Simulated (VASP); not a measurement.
Input of a VASP 6.6.1 run:

The input INCAR:

```
PREC = Accurate
ENCUT = 520
EDIFF = 1E-6
ISMEAR = -1
SIGMA = 0.01
LREAL = Auto
LASPH = T
NELM = 200
ALGO = Normal
ISIF = 2
LWAVE = F
LCHARG = F
ISPIN = 2
MAGMOM = 0 0.07 0.01 0 0 0 0 0.05 0 0.05 0 0 0 0 0 0 0.01 0 0 0.01 0.02 0 0 0 0.01 0.01 0 0 0 0 0 0 0 0.02 0
LORBIT = 11
NUPDOWN = 1.0
GGA = PE
NBANDS = 96
GGA_COMPAT = F
```

Contents of KPOINTS:

```
regular mesh
0
Gamma
  1 1 1
```

Contents of POSCAR:

```
B18N17
1.0
    7.4650312800      0.0000000000      0.0000000000
   -3.7325156400      6.4649067300      0.0000000000
    0.0000000000      0.0000000000      6.4954828800
B N
18 17
Direct
    0.1102840273      0.2216903903      0.2536535530
    0.2311857743      0.1153025750      0.7783405230
    0.1102753152      0.5551078759      0.2500797155
    0.2232960561      0.4444858939      0.7468498246
    0.1102816057      0.8885452787      0.2536623574
    0.2231393413      0.7784984913      0.7460954200
    0.4435682024      0.2217710613      0.2499693247
    0.5508897391      0.1225726020      0.7374569087
    0.4436541974      0.5550410951      0.2485500062
    0.5517354762      0.4293165728      0.7342430579
    0.4436538408      0.8885733786      0.2490197256
    0.5555390113      0.7779129844      0.7380879526
    0.7767523825      0.2216824377      0.2477245284
    0.8883676669      0.1110784732      0.7563356259
    0.7767581393      0.5550445583      0.2473392839
    0.8918743488      0.4459486546      0.7570903543
    0.7768991044      0.8884314451      0.2496767876
    0.8884158059      0.7775512111      0.7550452284
    0.1155763660      0.2236663015      0.7600508670
    0.2209293446      0.1104424505      0.2568185383
    0.1134238017      0.5565737389      0.7499093032
    0.2213331749      0.4440052977      0.2509717681
    0.1153680681      0.8916282703      0.7584747003
    0.2213243030      0.7772712715      0.2510897874
    0.5548739213      0.4443899382      0.2464048019
    0.5548720196      0.1104526349      0.2472081060
    0.4439202521      0.5490233037      0.7329782101
    0.4437559772      0.8949144808      0.7328508909
    0.5547784125      0.7773682025      0.2471853626
    0.7755284432      0.2249550453      0.7587517300
    0.8879628460      0.1105625276      0.2511968483
    0.7759034671      0.5510141118      0.7565912931
    0.8880764121      0.4440241631      0.2480186612
    0.7773795088      0.8888166312      0.7498651089
    0.8879711749      0.7773692162      0.2508961077
```

Potentials or basis: VASP PAW PBE potentials, release 64 (B, N).

Command:

```console
$ cat potpaw_PBE.64/B/POTCAR potpaw_PBE.64/N/POTCAR > POTCAR
$ mpirun -np 1 vasp_gam > vasp.out
```

**Question.** Estimate the pressure.

**Answer.** 4.0 GPa.

**Question.** Predict the largest force.

**Answer.** 0.029 eV/Å.

Stress tensor (GPa, compression positive):
```
 3.40  0.90 -0.07
 0.90  2.62 -0.05
-0.07 -0.05  5.98
```

Caveat: the k points lie up to 0.97 Å⁻¹ apart, too coarse for converged energies, forces and pressures; the total moment is fixed, so each spin has its own Fermi level and the state may be an excited one.

Time and hardware: the PBE single point behind this (35 atoms in its input) took 2.6 min (wall time) on one MPI rank of Intel Xeon 8481C. The host was shared, so the time is rough.
